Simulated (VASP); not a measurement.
# YF6 (P4/mmm) in VASP: single point with PBE

Aim: the single point of YF6 with PBE.

Everything below comes from runs of VASP 6.6.1. Logs are shortened: lines on timing, memory, paths and dates and some standing lists are left out, and cuts for length are marked.

## (1) The cell of the first run

It takes space group P4/mmm (No. 123, tetragonal). Conventional cell: a = 6.059 Å, b = 6.059 Å, c = 4.285 Å, α = 90.00°, β = 90.00°, γ = 90.00°. Within 2.8 Å of Y (site symmetry 4/mmm) lie 6 F at 2.14 Å. Within 2.8 Å of F (site symmetry 4/mmm) lie 2 Y at 2.14 Å. F (site symmetry 4/mmm) has 8 F at 3.03 Å within 4.0 Å. Within 2.8 Å of F (site symmetry m2m) lie 1 Y at 2.14 Å.

## (2) Single point, PBE (atoms taken out)

The input, INCAR:

```
ALGO = Normal
EDIFF = 1E-6
ENCUT = 600
GGA = PE
GGA_COMPAT = False
ISIF = 2
ISMEAR = 0
LASPH = True
LCHARG = False
LREAL = False
LWAVE = False
NBANDS = 36
NELM = 120
PREC = Accurate
SIGMA = 0.1
```

The input, KPOINTS:

```
k-points
0
Gamma
  4 4 4
```

The input, POSCAR:

```
YF6
1.0
    6.0593913400      0.0000000000      0.0000000000
    0.0000000000      6.0593913400      0.0000000000
    0.0000000000      0.0000000000      4.2846367000
Y F
1 6
Direct
    0.0000000000      0.0000000000      0.0000000000
    0.0000000000      0.0000000000      0.5000000000
    0.5000000000      0.5000000000      0.5000000000
    0.2500000000      0.2500000000      0.0000000000
    0.7500000000      0.7500000000      0.0000000000
    0.2500000000      0.7500000000      0.0000000000
    0.7500000000      0.2500000000      0.0000000000
```

Potentials or basis: VASP PAW PBE potentials, release 64 (Y_sv, F).

Command:

```sh
> cat potpaw_PBE.64/Y_sv/POTCAR potpaw_PBE.64/F/POTCAR > POTCAR
> mpirun -np 1 vasp_std > vasp.out
```

OUTCAR:

```text
EDIFF = 1E-6
   ENCUT = 600
   GGA = PE
   ISIF = 2
   ISMEAR = 0
   LASPH = True
   LREAL = False
   NELM = 120
   PREC = Accurate

 ion  position               nearest neighbor table
   1  0.000  0.000  0.000-   2 2.14   2 2.14   5 2.14   6 2.14   7 2.14   4 2.14
   2  0.000  0.000  0.500-   1 2.14   1 2.14
   3  0.500  0.500  0.500-
   4  0.250  0.250  0.000-   1 2.14
   5  0.750  0.750  0.000-   1 2.14
   6  0.250  0.750  0.000-   1 2.14
   7  0.750  0.250  0.000-   1 2.14

  LATTYP: Found a simple tetragonal cell.
 ALAT       =     6.0593913400
 C/A-ratio  =     0.7071067801

  Lattice vectors:

 A1 = (   6.0593913400,   0.0000000000,   0.0000000000)
 A2 = (   0.0000000000,   6.0593913400,   0.0000000000)
 A3 = (   0.0000000000,   0.0000000000,   4.2846367000)

Analysis of symmetry for initial positions (statically):
=====================================================================
 Subroutine PRICEL returns:
 Original cell was already a primitive cell.

 Routine SETGRP: Setting up the symmetry group for a
 simple tetragonal supercell.

 Subroutine GETGRP returns: Found 16 space group operations
 (whereof 16 operations were pure point group operations)
 out of a pool of 16 trial point group operations.

The static configuration has the point symmetry D_4h.

Analysis of symmetry for dynamics (positions and initial velocities):
=====================================================================
 Subroutine PRICEL returns:
 Original cell was already a primitive cell.

 Routine SETGRP: Setting up the symmetry group for a
 simple tetragonal supercell.

 Subroutine GETGRP returns: Found 16 space group operations
 (whereof 16 operations were pure point group operations)
 out of a pool of 16 trial point group operations.

The dynamic configuration has the point symmetry D_4h.

 Subroutine INISYM returns: Found 16 space group operations
 (whereof 16 operations are pure point group operations),
 and found     1 'primitive' translations

----------------------------------------------------------------------------------------

                                     Primitive cell

  volume of cell :     157.3157

  direct lattice vectors                    reciprocal lattice vectors
     6.059391340  0.000000000  0.000000000     0.165033077  0.000000000  0.000000000
     0.000000000  6.059391340  0.000000000     0.000000000  0.165033077  0.000000000
     0.000000000  0.000000000  4.284636700     0.000000000  0.000000000  0.233392017

  length of vectors
     6.059391340  6.059391340  4.284636700     0.165033077  0.165033077  0.233392017

  position of ions in fractional coordinates (direct lattice)
     0.000000000  0.000000000  0.000000000
     0.000000000  0.000000000  0.500000000
     0.500000000  0.500000000  0.500000000
     0.250000000  0.250000000  0.000000000
     0.750000000  0.750000000  0.000000000
     0.250000000  0.750000000  0.000000000
     0.750000000  0.250000000  0.000000000

  ion indices of the primitive-cell ions
   primitive index   ion index
                 1           1
                 2           2
                 3           3
                 4           4
                 5           5
                 6           6
                 7           7

----------------------------------------------------------------------------------------

 KPOINTS: k-points

Automatic generation of k-mesh.
 Grid dimensions read from file:
 generate k-points for:    4    4    4

 Generating k-lattice:

  Cartesian coordinates                     Fractional coordinates (reciprocal lattice)
     0.041258269  0.000000000  0.000000000     0.250000000  0.000000000  0.000000000
     0.000000000  0.041258269  0.000000000     0.000000000  0.250000000  0.000000000
     0.000000000  0.000000000  0.058348004     0.000000000  0.000000000  0.250000000

  Length of vectors
     0.041258269  0.041258269  0.058348004

  Shift w.r.t. Gamma in fractional coordinates (k-lattice)
     0.000000000  0.000000000  0.000000000

 Subroutine IBZKPT returns following result:
 ===========================================

 Found     18 irreducible k-points:

 Following reciprocal coordinates:
            Coordinates               Weight
  0.000000  0.000000  0.000000      1.000000
  0.250000  0.000000  0.000000      4.000000
  0.500000  0.000000  0.000000      2.000000
  0.250000  0.250000  0.000000      4.000000
  0.500000  0.250000  0.000000      4.000000
  0.500000  0.500000  0.000000      1.000000
[... 10 lines left out ...]
  0.500000  0.250000  0.500000      4.000000
  0.500000  0.500000  0.500000      1.000000
   k-points           NKPTS =     18   k-points in BZ     NKDIM =     18   number of bands    NBANDS=     36
   number of dos      NEDOS =    301   number of ions     NIONS =      7
   total plane-waves  NPLWV =  82944
   dimension x,y,z NGX =    48 NGY =   48 NGZ =   36
   dimension x,y,z NGXF=    96 NGYF=   96 NGZF=   72
   ions per type =               1   6
   NGX,Y,Z   is equivalent  to a cutoff of  13.17, 13.17, 13.97 a.u.
   NGXF,Y,Z  is equivalent  to a cutoff of  26.34, 26.34, 27.94 a.u.
 SYSTEM =  unknown system
   PREC   = accura    normal or accurate (medium, high low for compatibility)
   ISTART =      0    job   : 0-new  1-cont  2-samecut
   ICHARG =      2    charge: 1-file 2-atom 10-const
   ISPIN  =      1    spin polarized calculation?
   LNONCOLLINEAR =      F non collinear calculations
   LSORBIT =      F    spin-orbit coupling
   LASPH  =      T    aspherical Exc in radial PAW
   ENCUT  =  600.0 eV  44.10 Ry    6.64 a.u.  12.10 12.10  8.56*2*pi/ulx,y,z
   NELM   =    120;   NELMIN=  2; NELMDL= -5     # of ELM steps
   EDIFF  = 0.1E-05   stopping-criterion for ELM
   LREAL  =      F    real-space projection
   EDIFFG = 0.1E-04   stopping-criterion for IOM
   NSW    =      0    number of steps for IOM
   IBRION =     -1    ionic relax: 0-MD 1-quasi-New 2-CG
   NFREE  =      0    steps in history (QN), initial steepest desc. (CG)
   ISIF   =      2    stress and relaxation
   ISYM   =      2    0-nonsym 1-usesym 2-fastsym
   POTIM  = 0.5000    time-step for ionic-motion
   TEBEG  =    0.0;   TEEND  =   0.0 temperature during run
   PSTRESS=    0.0 pullay stress
   NELECT =      53.0000    total number of electrons
   NUPDOWN=      -1.0000    fix difference up-down
   EMIN   =  10.00;   EMAX   =-10.00  energy-range for DOS
   EFERMI =   0.00;   METHOD = LEGACY
   ISMEAR =     0;   SIGMA  =   0.10  broadening in eV -4-tet -1-fermi 0-gaus
   EFERMI_NEDOS =   21; number of points for ismear=-14 and -15
   IALGO  =     38    algorithm
   IMIX   =      4    mixing-type and parameters
     AMIX     =   0.40;   BMIX     =  1.00
     AMIX_MAG =   1.60;   BMIX_MAG =  1.00
  volume/ion in A,a.u.               =      22.47       151.66
  Fermi-wavevector in a.u.,A,eV,Ry     =   1.139137  2.152658 17.655383  1.297634
  Thomas-Fermi vector in A             =   2.275841
   LORBIT       =      0    0 simple, 1 ext, 2 COOP (PROOUT), +10 PAW based schemes
   GGA     = PE    functional components
   LHFCALC =     F    Hartree Fock is set to
   AEXX    =    0.0000 exact exchange contribution
   IVDW    =     0    specifies the selected vdW correction
   LEPSILON=     F    determine dielectric tensor
   LRPA    =     F    only Hartree local field effects (RPA)
 non-spin polarized calculation
 Gauss-broadening in eV      SIGMA  =   0.10
  energy-cutoff  :      600.00
  volume of cell :      157.32
 maximum number of plane-waves:      5297
   NGX = 25   NGY = 25   NGZ = 17

 number of electron      53.0000058 magnetization

 Free energy of the ion-electron system (eV)
  ---------------------------------------------------
  ext. energy  EPLUGINS =         0.00000000
  ---------------------------------------------------
  free energy    TOTEN  =       -29.35709858 eV

  energy without entropy =      -29.18229073  energy(sigma->0) =      -29.26969465

 E-fermi :  -6.3074     XC(G=0):  -6.8205

 val. band max:       -6.3077665087   @ k =   0.2500   0.2500   0.2500
 cond. band min:      -6.3057985125   @ k =   0.2500   0.2500   0.0000
 fundamental gap:      0.0019679962
 Fermi energy:        -6.3074348792

 k-point     1 :       0.0000    0.0000    0.0000
  band No.  band energies     occupation
      1     -44.1084      2.00000
      2     -26.4931      2.00000
      3     -26.4931      2.00000
      4     -26.1438      2.00000
      5     -25.6563      2.00000
      6     -25.5598      2.00000
[... 28 lines left out ...]
     35       6.3502      0.00000
     36       6.6203      0.00000

 k-point     2 :       0.2500    0.0000    0.0000
  band No.  band energies     occupation
      1     -44.1084      2.00000
      2     -26.5085      2.00000
      3     -26.4822      2.00000
      4     -26.1438      2.00000
      5     -25.6229      2.00000
      6     -25.5787      2.00000
[... 28 lines left out ...]
     35       5.9612      0.00000
     36       6.8872      0.00000

 k-point     3 :       0.5000    0.0000    0.0000
  band No.  band energies     occupation
      1     -44.1084      2.00000
      2     -26.5231      2.00000
      3     -26.4709      2.00000
      4     -26.1438      2.00000
      5     -25.5980      2.00000
      6     -25.5869      2.00000
[... 28 lines left out ...]
     35       5.8622      0.00000
     36       7.1747      0.00000
[... 508 lines left out ...]
 k-point    17 :       0.5000    0.2500    0.5000
  band No.  band energies     occupation
      1     -44.0971      2.00000
      2     -27.2485      2.00000
      3     -26.5027      2.00000
      4     -26.4784      2.00000
      5     -25.6151      2.00000
      6     -25.5635      2.00000
[... 28 lines left out ...]
     35       6.0705      0.00000
     36       6.5487      0.00000

 k-point    18 :       0.5000    0.5000    0.5000
  band No.  band energies     occupation
      1     -44.0971      2.00000
      2     -27.2485      2.00000
      3     -26.4908      2.00000
      4     -26.4908      2.00000
      5     -25.6351      2.00000
      6     -25.5435      2.00000
[... 28 lines left out ...]
     35       6.4133      0.00000
     36       6.6754      0.00000

------------------------ aborting loop because EDIFF is reached ----------------------------------------

  FORCE on cell =-STRESS in cart. coord.  units (eV):
  Direction    XX          YY          ZZ          XY          YZ          ZX
  --------------------------------------------------------------------------------------
  -------------------------------------------------------------------------------------
  Total        0.4901585      0.4901585      1.6616194      0.0000000     -0.0000000     -0.0000000
  in kB        4.9920062      4.9920062     16.9227189      0.0000000     -0.0000000     -0.0000000
  external PRESSURE =       8.9689104 kB  Pullay stress =       0.0000000 kB

 VOLUME and BASIS-vectors are now :
 -----------------------------------------------------------------------------
  energy-cutoff  :      600.00
  volume of cell :      157.32
      direct lattice vectors                 reciprocal lattice vectors
     6.059391340  0.000000000  0.000000000     0.165033077  0.000000000  0.000000000
     0.000000000  6.059391340  0.000000000     0.000000000  0.165033077  0.000000000
     0.000000000  0.000000000  4.284636700     0.000000000  0.000000000  0.233392017

 POSITION                                       TOTAL-FORCE (eV/Angst)
 -----------------------------------------------------------------------------------
      0.00000      0.00000      0.00000         0.000000     -0.000000     -0.000000
      0.00000      0.00000      2.14232         0.000000     -0.000000     -0.000000
      3.02970      3.02970      2.14232         0.000000     -0.000000     -0.000000
      1.51485      1.51485      0.00000         0.392814      0.392814     -0.000000
      4.54454      4.54454      0.00000        -0.392814     -0.392814      0.000000
      1.51485      4.54454      0.00000         0.392814     -0.392814      0.000000
      4.54454      1.51485      0.00000        -0.392814      0.392814     -0.000000
 -----------------------------------------------------------------------------------
    total drift:                               -0.000000     -0.000000     -0.000000

  FREE ENERGIE OF THE ION-ELECTRON SYSTEM (eV)
  ---------------------------------------------------
  free  energy   TOTEN  =       -29.3570985782 eV

  energy  without entropy=      -29.1822907284  energy(sigma->0) =      -29.26969465
```

It took 3.6 min on 1 thread of Intel Xeon 8481C, shared host; peak memory 0.33 GiB.

Results:

- Free energy: -29.3571 eV
- Pressure: 0.9 GPa
- Largest force: 0.556 eV/Å
- Band gap on the k mesh: zero (an odd number of electrons rules out a gap without spin polarisation)

Forces on the atoms (eV/Å):
```
Y    0.000  0.000  0.000
F    0.000  0.000  0.000
F    0.000  0.000  0.000
F    0.393  0.393  0.000
F   -0.393 -0.393  0.000
F    0.393 -0.393  0.000
F   -0.393  0.393  0.000
```

Stress tensor (GPa, compression positive):
```
0.50 0.00 0.00
0.00 0.50 0.00
0.00 0.00 1.69
```

Levels at points of the mesh, in eV from the Fermi level:
```tsv
k point	band 24	band 25	band 26	band 27	band 28	band 29	band 30	band 31
(0.00, 0.00, 0.00)	-0.22	-0.04	0.00	0.00	0.10	8.48	8.76	8.76
(0.50, 0.00, 0.00)	-0.25	-0.19	-0.09	-0.06	-0.04	8.74	8.77	9.08
(0.50, 0.50, 0.00)	-0.30	-0.29	-0.04	-0.04	0.00	8.75	8.75	9.17
(0.00, 0.00, 0.50)	-0.09	-0.09	0.07	0.07	0.11	9.20	9.57	9.57
(0.50, 0.00, 0.50)	-0.08	-0.04	-0.04	0.01	0.02	9.24	9.47	9.57
(0.50, 0.50, 0.50)	-0.22	-0.22	-0.22	0.06	0.06	9.28	9.48	9.48
```

Caveat: the k points lie up to 0.37 Å⁻¹ apart, too coarse for converged energies and pressures of a metal; the cell differs from its parent crystal (atoms taken out); an odd number of electrons without spin polarisation forces a metal; a magnetic or distorted state may lie lower.
